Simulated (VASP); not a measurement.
Input of a VASP 6.6.1 run:

INCAR

```
SYSTEM = Te
  ALGO = Normal
  EDIFF = 1E-6
  ENCUT = 500
  GGA = RP
  GGA_COMPAT = .False.
  ISIF = 2
  ISMEAR = -1
  LASPH = .True.
  LCHARG = .False.
  LREAL = .False.
  LWAVE = .False.
  NBANDS = 16
  NELM = 120
  PREC = Accurate
  SIGMA = 0.05
```

KPOINTS

```
k-points
0
Gamma
  5 5 5
  0 0 0
```

POSCAR

```
Te
1.0
    6.7193259161      0.0000000000      0.0000000000
   -3.3596629580      5.8191069396      0.0000000000
    0.0000000000      0.0000000000      5.9302968956
Te
3
Direct
    0.1748769752      1.0000000000      0.3333333333
    1.0000000000      0.1748769752      0.6666666667
    0.8251230248      0.8251230248      0.0000000000
```

Potentials or basis: VASP PAW PBE potentials, release 64 (Te).

Launch:

```sh
$ cat potpaw_PBE.64/Te/POTCAR > POTCAR
$ mpirun -np 1 vasp_std > vasp.out
```

Estimate the pressure.

-1.1 GPa.

Predict the band gap on the k mesh.

1.46 eV.

Forces in eV/Å, atoms in the order of the input:
```
Te  -0.626  0.000  0.000
Te   0.313 -0.542  0.000
Te   0.313  0.542  0.000
```

Caveat: the PAW data sets were made with another functional, which shifts forces and pressure a little; spin-orbit coupling is left out, which moves the levels of the heavy elements; this functional lacks dispersion, which binds layers or chains, so the pressure and a relaxed spacing across them are unreliable. A k mesh can miss the band edges.

The RPBE single point behind this (3 atoms in its input) took 1.9 min (wall time) on one MPI rank of Intel Xeon 8259CL. The host was shared with other jobs, which can slow a run.
